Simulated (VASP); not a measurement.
# Ga3BSb2 (P4/mmm) in VASP: notebook, part 3 of 3

VASP 6.6.1. Earlier steps stand in the parts before.

### 4 Single point, PBE

This run uses another cell than the first one, of 20.32 Å³/atom.

File INCAR:

```
SYSTEM = Ga3BSb2
  PREC = Accurate
  ENCUT = 520
  EDIFF = 1E-6
  ISMEAR = 0
  SIGMA = 0.1
  LREAL = .False.
  LASPH = .True.
  NELM = 100
  ALGO = Normal
  ISIF = 2
  LWAVE = .False.
  LCHARG = .True.
  GGA = PE
  LELF = .True.
  LVHAR = .True.
  NBANDS = 35
```

File KPOINTS:

```
regular mesh
0
Gamma
  12 12 4
  0 0 0
```

File POSCAR:

```
Ga3BSb2
1.0
    3.0371272734      0.0000000000      0.0000000000
    0.0000000000      3.0371272734      0.0000000000
    0.0000000000      0.0000000000     13.2202485429
Ga B Sb
3 1 2
Direct
    0.0000000000      0.0000000000      0.8972957991
    0.0000000000      0.0000000000      0.1027042009
    0.0000000000      0.0000000000      0.5000000000
    0.5000000000      0.5000000000      0.0000000000
    0.5000000000      0.5000000000      0.3006905509
    0.5000000000      0.5000000000      0.6993094491
```

Potentials or basis: VASP PAW PBE potentials, release 64 (Ga_d, B, Sb).

Started as:

```bash
> cat potpaw_PBE.64/Ga_d/POTCAR potpaw_PBE.64/B/POTCAR potpaw_PBE.64/Sb/POTCAR > POTCAR
> mpirun -np 1 vasp_std > vasp.out
```

OUTCAR:

```text
SYSTEM = Ga3BSb2
   PREC = Accurate
   ENCUT = 520
   EDIFF = 1E-6
   ISMEAR = 0
   LREAL = .False.
   LASPH = .True.
   NELM = 100
   ISIF = 2
   GGA = PE

 ion  position               nearest neighbor table
   1  0.000  0.000  0.897-   4 2.54   4 2.54   4 2.54   4 2.54   2 2.72
   2  0.000  0.000  0.103-   4 2.54   4 2.54   4 2.54   4 2.54   1 2.72
   3  0.000  0.000  0.500-
   4  0.500  0.500  0.000-   1 2.54   2 2.54   1 2.54   2 2.54   1 2.54   2 2.54   1 2.54   2 2.54

   5  0.500  0.500  0.301-
   6  0.500  0.500  0.699-

  LATTYP: Found a simple tetragonal cell.
 ALAT       =     3.0371272734
 C/A-ratio  =     4.3528793339

  Lattice vectors:

 A1 = (   3.0371272734,   0.0000000000,   0.0000000000)
 A2 = (   0.0000000000,   3.0371272734,   0.0000000000)
 A3 = (   0.0000000000,   0.0000000000,  13.2202485429)

Analysis of symmetry for initial positions (statically):
=====================================================================
 Subroutine PRICEL returns:
 Original cell was already a primitive cell.

[... 181 lines left out ...]
 cond. band min:       6.6332329277   @ k =   0.4167   0.2500   0.0000
 fundamental gap:      0.0218703512
 Fermi energy:         6.6328613695

 k-point     1 :       0.0000    0.0000    0.0000
  band No.  band energies     occupation
      1      -8.3367      2.00000
      2      -8.3219      2.00000
      3      -8.2738      2.00000
      4      -8.2730      2.00000
      5      -8.2494      2.00000
      6      -8.1655      2.00000
[... 901 lines left out ...]
     34       9.1038      0.00000
     35       9.5833      0.00000

 [... further k-points ...]

------------------------ aborting loop because EDIFF is reached ----------------------------------------

  FORCE on cell =-STRESS in cart. coord.  units (eV):
  Direction    XX          YY          ZZ          XY          YZ          ZX
  --------------------------------------------------------------------------------------
  -------------------------------------------------------------------------------------
  Total        0.0042355      0.0042355     -0.0110825      0.0000000     -0.0000000      0.0000000
  in kB        0.0556476      0.0556476     -0.1456070      0.0000000     -0.0000000      0.0000000
  external PRESSURE =      -0.0114373 kB  Pullay stress =       0.0000000 kB

 VOLUME and BASIS-vectors are now :
 -----------------------------------------------------------------------------
  energy-cutoff  :      520.00
  volume of cell :      121.95
      direct lattice vectors                 reciprocal lattice vectors
     3.037127273  0.000000000  0.000000000     0.329258510  0.000000000  0.000000000
     0.000000000  3.037127273  0.000000000     0.000000000  0.329258510  0.000000000
     0.000000000  0.000000000 13.220248543     0.000000000  0.000000000  0.075641543

 POSITION                                       TOTAL-FORCE (eV/Angst)
 -----------------------------------------------------------------------------------
      0.00000      0.00000     11.86247        -0.000000     -0.000000     -0.008775
      0.00000      0.00000      1.35778        -0.000000     -0.000000      0.008775
      0.00000      0.00000      6.61012        -0.000000     -0.000000     -0.000000
      1.51856      1.51856      0.00000        -0.000000     -0.000000     -0.000000
      1.51856      1.51856      3.97520        -0.000000      0.000000     -0.000707
      1.51856      1.51856      9.24504         0.000000      0.000000      0.000707
 -----------------------------------------------------------------------------------
    total drift:                                0.000000      0.000000      0.000000

  FREE ENERGIE OF THE ION-ELECTRON SYSTEM (eV)
  ---------------------------------------------------
  free  energy   TOTEN  =       -20.6834688814 eV

  energy  without entropy=      -20.6734778442  energy(sigma->0) =      -20.67847336
```

stdout:

```text
POSCAR found type information on POSCAR GaB Sb
 POSCAR found :  3 types and       6 ions
 scaLAPACK will be used
 LDA part: xc-table for (Slater+PW92), standard interpolation
 POSCAR, INCAR and KPOINTS ok, starting setup
 FFT: planning ... GRIDC
 FFT: planning ... GRID_SOFT
 FFT: planning ... GRID
 WAVECAR not read
 entering main loop
```

Wall time 5.2 min (1 thread of Intel Xeon Platinum 8259CL at 2.50GHz (Skylake/Cascade Lake), shared host); peak memory 0.45 GiB.

What came out:

| Quantity | Value |
| --- | --- |
| Free energy | -20.6835 eV |
| Pressure | 0.0 GPa |
| Largest force | 0.009 eV/Å |
| Band gap on the k mesh | zero (bands 26 and 27 overlap by 5.18 eV) |

Forces on the atoms (eV/Å):
```
Ga   0.000  0.000 -0.009
Ga   0.000  0.000  0.009
Ga   0.000  0.000  0.000
B    0.000  0.000  0.000
Sb   0.000  0.000 -0.001
Sb   0.000  0.000  0.001
```

Levels at points of the mesh, in eV from the Fermi level:
```
           k point  band 22  band 23  band 24  band 25  band 26  band 27  band 28  band 29  band 30  band 31
(0.00, 0.00, 0.00)    -3.58     1.40     1.40     1.55     1.94     3.90     3.90     4.05     4.05     4.93
(0.50, 0.00, 0.00)    -3.89    -3.66    -3.52    -3.29    -0.38     0.14     0.82     1.72     3.33     5.16
(0.50, 0.50, 0.00)    -3.27    -3.27    -3.18    -3.18    -2.10    -1.19     0.17     0.47     0.47     0.68
(0.00, 0.00, 0.50)    -1.39    -0.72     1.40     1.40     3.81     3.81     3.83     4.16     4.16     4.33
(0.50, 0.00, 0.50)    -4.70    -4.09    -2.60    -2.37    -1.47    -0.74     1.84     2.87     3.33     4.10
(0.50, 0.50, 0.50)    -3.50    -3.50    -2.94    -2.94    -2.12    -1.11    -0.02     0.06     0.06     0.88
```

Caveat: spin-orbit coupling is left out, which moves the levels of the heavy elements.

### 5 Relaxation of cell and atoms, PBE

File INCAR:

```
PREC = Accurate ; ENCUT = 600
EDIFF = 1E-6 ; ISMEAR = 0
SIGMA = 0.1 ; LREAL = False
LASPH = True ; NELM = 60
ALGO = Normal ; ISIF = 3
LWAVE = False ; LCHARG = False
GGA = PE ; IBRION = 2
NSW = 90 ; EDIFFG = -0.04
```

File KPOINTS:

```
Automatic mesh
0
Gamma
  6 6 2
```

File POSCAR:

```
Ga3BSb2
1.0
    3.3902328300      0.0000000000      0.0000000000
    0.0000000000      3.3902328300      0.0000000000
    0.0000000000      0.0000000000     10.2643885900
Ga B Sb
3 1 2
Direct
    0.0000000000      0.0000000000      0.8390681100
    0.0000000000      0.0000000000      0.1609318900
    0.0000000000      0.0000000000      0.5000000000
    0.5000000000      0.5000000000      0.0000000000
    0.5000000000      0.5000000000      0.3248246900
    0.5000000000      0.5000000000      0.6751753100
```

Started as:

```bash
> cat potpaw_PBE.64/Ga_d/POTCAR potpaw_PBE.64/B/POTCAR potpaw_PBE.64/Sb/POTCAR > POTCAR
> mpirun -np 1 vasp_std > vasp.out
```

It took 26 min on 1 thread of Intel Xeon Platinum 8259CL at 2.50GHz (Skylake/Cascade Lake), shared host; peak memory 0.31 GiB.

The run converged. Its results:

```yaml
Free_energy: -20.5753 eV
Relaxed_volume: 20.67 Å³/atom
Relaxed_cell: a = 3.025 Å, b = 3.025 Å, c = 13.552 Å, α = 90.00°, β = 90.00°, γ = 90.00°
Space_group_after_relaxing_to_0.1_Å: P4/mmm (No. 123)
Energy_gained_by_relaxing: 207.4 meV/atom
Ionic_steps: 31
Pressure_after_relaxing: 0.1 GPa
Largest_force_after_relaxing: 0.037 eV/Å
Band_gap_on_the_k_mesh: zero (bands 26 and 27 overlap by 4.82 eV)
```

Forces on the atoms (eV/Å):
```
Ga   0.000  0.000 -0.004
Ga   0.000  0.000  0.004
Ga   0.000  0.000  0.000
B    0.000  0.000  0.000
Sb   0.000  0.000 -0.037
Sb   0.000  0.000  0.037
```

The path:
```tsv
step	energy change (eV)	largest force (eV/Å)	pressure (GPa)	volume (Å³)
1	0.0000	1.5366	3.77	117.98
2	-0.2648	1.0695	-1.05	126.05
3	-0.2863	0.9178	-2.35	129.06
4	-0.4685	0.8340	-2.18	126.33
5	-0.7193	0.3607	0.21	118.37
6	-0.7229	0.1858	-0.58	120.28
7	-0.7296	0.1728	-0.32	119.51
8	-0.7298	0.1719	-0.14	119.33
9	-0.7832	0.1213	0.18	118.36
10	-0.8619	0.0300	0.92	116.81
11	-0.9427	0.4346	3.32	113.36
12	-0.9556	0.4431	3.10	113.65
13	-0.9891	0.4461	2.76	114.48
14	-1.0543	0.4449	1.97	116.01
15	-1.1145	0.5122	1.28	118.58
16	-1.1163	0.6104	1.32	119.29
17	-1.1453	0.4950	0.61	120.64
18	-1.1613	0.1799	-1.25	124.72
19	-1.1670	0.2674	-0.73	123.40
20	-1.1774	0.1784	-0.30	122.70
21	-1.1845	0.0339	0.25	121.66
22	-1.1847	0.0212	0.45	121.46
23	-1.1932	0.0121	0.27	121.97
24	-1.2226	0.0657	-0.16	123.43
25	-1.2275	0.1512	-0.34	126.21
26	-1.2400	0.0957	-0.31	124.76
27	-1.2406	0.1040	-0.36	125.11
28	-1.2335	0.0678	0.56	123.72
29	-1.2420	0.0677	-0.09	124.71
30	-1.2435	0.0473	-0.01	124.37
31	-1.2441	0.0369	0.08	124.01
```

Final structure:
```xyz
6
Lattice="3.0250 0.0000 0.0000 0.0000 3.0250 0.0000 0.0000 0.0000 13.5521" Properties=species:S:1:pos:R:3 pbc="T T T"
Ga    0.0000    0.0000   12.2183
Ga    0.0000    0.0000    1.3337
Ga    0.0000    0.0000    6.7760
B     1.5125    1.5125    0.0000
Sb    1.5125    1.5125    4.1091
Sb    1.5125    1.5125    9.4430
```

Levels at points of the mesh, in eV from the Fermi level:
```tsv
k point	band 23	band 24	band 25	band 26	band 27	band 28	band 29	band 30
(0.00, 0.00, 0.00)	1.08	1.48	1.48	1.71	4.02	4.02	4.20	4.20
(0.50, 0.00, 0.00)	-3.53	-3.52	-3.26	-0.53	0.06	0.80	1.62	3.43
(0.50, 0.50, 0.00)	-3.23	-3.22	-3.22	-2.06	-0.85	0.35	0.45	0.45
(0.00, 0.00, 0.50)	-1.05	1.48	1.48	3.50	3.96	3.96	4.27	4.27
(0.50, 0.00, 0.50)	-3.92	-2.78	-2.49	-1.38	-0.65	1.66	2.60	3.43
(0.50, 0.50, 0.50)	-3.45	-3.01	-3.01	-2.07	-0.79	0.17	0.17	0.18
```

Caveat: a cell axis changed by over 15 % at a fixed basis, so the end point is rough; spin-orbit coupling is left out, which moves the levels of the heavy elements.

### 6 Summary

| task | cell | k mesh | cutoff (eV) | gap on the mesh (eV) | pressure (GPa) | largest force (eV/Å) |
| --- | --- | --- | --- | --- | --- | --- |
| single point | a = 3.390, b = 3.390, c = 10.264 Å, 6 atoms, atomic positions A | 6 × 6 × 2 | 520 | none | 3.8 | 1.54 |
| single point | a = 3.029, b = 3.029, c = 13.530 Å, 6 atoms, atomic positions B | 6 × 6 × 2 | 520 | none | 0.0 | 0.03 |
| single point | a = 3.037, b = 3.037, c = 13.220 Å, 6 atoms, atomic positions C | 12 × 12 × 4 | 520 | none | 0.0 | 0.01 |
| relaxation of cell and atoms | relaxed from a = 3.390, b = 3.390, c = 10.264 Å, 6 atoms, atomic positions A | 6 × 6 × 2 | 600 | none | 0.1 | 0.04 |

Alike in all rows: level PBE; potentials or basis VASP PAW PBE potentials, release 64 (Ga_d, B, Sb); no spin polarisation; smearing gaussian 0.1 eV.

Caveats: spin-orbit coupling is left out, which moves the levels of the heavy elements; the cell stands under pressure (at least some runs); forces of over 1 eV/Å act on the atoms, so gaps and moduli don't describe the material at rest (at least some runs); a cell axis changed by over 15 % at a fixed basis, so the end point is rough (at least some runs).

Total energies depend on the potentials used, so only differences within one code and one set of settings carry meaning.

The gap in the log of VASP goes by the Fermi energy; the results here count the filled bands.